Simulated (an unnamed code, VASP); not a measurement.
## Cs2SnC2: VASP beside the unnamed code

File INCAR:

```
SYSTEM = Cs2SnC2
PREC = Accurate
ENCUT = 520
EDIFF = 1E-6
ISMEAR = 0
SIGMA = 0.01
LREAL = .False.
LASPH = .True.
NELM = 60
ALGO = Normal
ISIF = 2
LWAVE = .False.
LCHARG = .False.
GGA = PE
NBANDS = 51
```

The input KPOINTS:

```
regular mesh
0
Gamma
  4 4 4
  0 0 0
```

Contents of POSCAR:

```
Cs2SnC2
1.0
    0.0000000000      0.0000000000      6.5551340000
    6.9091470000     -3.6452500000      3.2775670000
    6.9091470000      3.6452500000     -3.2775670000
Cs Sn C
4 2 4
Direct
    0.3400000000      0.0129000000      0.6929000000
    0.6600000000      0.9871000000      0.3071000000
    0.1600000000      0.6929000000      0.0129000000
    0.8400000000      0.3071000000      0.9871000000
    0.2500000000      0.5000000000      0.5000000000
    0.7500000000      0.5000000000      0.5000000000
    0.3252000000      0.7730000000      0.4234000000
    0.6748000000      0.2270000000      0.5766000000
    0.1748000000      0.4234000000      0.7730000000
    0.8252000000      0.5766000000      0.2270000000
```

Input for the unnamed code:

```yaml
crystal:
  lattice:
    - [0.0, 0.0, 6.555134]
    - [6.909147, -3.64525, 3.277567]
    - [6.909147, 3.64525, -3.277567]
  atoms:
    - { symbol: Cs, position: [0.34, 0.0129, 0.6929] }
    - { symbol: Cs, position: [0.66, 0.9871, 0.3071] }
    - { symbol: Cs, position: [0.16, 0.6929, 0.0129] }
    - { symbol: Cs, position: [0.84, 0.3071, 0.9871] }
    - { symbol: Sn, position: [0.25, 0.5, 0.5] }
    - { symbol: Sn, position: [0.75, 0.5, 0.5] }
    - { symbol: C, position: [0.3252, 0.773, 0.4234] }
    - { symbol: C, position: [0.6748, 0.227, 0.5766] }
    - { symbol: C, position: [0.1748, 0.4234, 0.773] }
    - { symbol: C, position: [0.8252, 0.5766, 0.227] }
  symmetry: { tolerance: 0.0003 }
kpoints:
  mp_grid: { grid: [4, 4, 4], shift: [0, 0, 0] }
magnetization:
  spin_polarized: false
scf:
  occupations: { method: gaussian, width: 0.01 }
hamiltonian:
  pseudopotentials: { kind: paw }
  xc: pbe
basis:
  ecutwfc: 420
output:
  forces: true
  stress: true
  eigenvalues: true
```

Alike in both runs: task single point; functional PBE; k mesh 4 × 4 × 4; occupations gaussian, width 0.01 eV; no spin polarisation.

```csv
,VASP,unnamed code
version,VASP 6.6.1,unnamed code
potentials or method,"VASP PAW PBE potentials, release 64 (Cs_sv, Sn_d, C)",PAW plane waves
plane-wave cutoff (eV),520,420
valence electrons in the cell,80,80
```

VASP gave:

| Property | Result |
| --- | --- |
| gap on the k mesh at the Fermi level (eV) | none |
| pressure (GPa) | -3.6 |
| traceless stress, the component that is largest in VASP (GPa) | 1.44 |
| rms of the force components (eV/Å) | 0.597 |

**Question.** What did the unnamed code give for the same quantities?

**Answer.** gap on the k mesh at the Fermi level (eV): none; pressure (GPa): -3.7; traceless stress, the component that is largest in VASP (GPa): 1.44; rms of the force components (eV/Å): 0.599.

Atom by atom the forces differ by 0.003 eV/Å (rms over components). A gap of «none» marks a metal or a gap that the smearing closes.

Neither program's run includes spin-orbit coupling.

Run times:

|  | VASP | unnamed code |
| --- | --- | --- |
| wall time | not given | 15 s |
| run on | 1 core | 1 thread |
| processor | Intel Xeon Platinum 8259CL (Skylake/Cascade Lake) | Intel Xeon Platinum 8559C (Emerald Rapids) |
| launch command | `mpirun -np 1 vasp_std > vasp.out` | `dft run input.yaml --threads 1 --pin off --max-ram 2560MiB --backend cpu --events-out ev --progress --plain --runs-dir out` |

Each run was timed once on a host shared with other jobs, which can slow it. A run may also have computed things that aren't shown. The unnamed code was a development build.
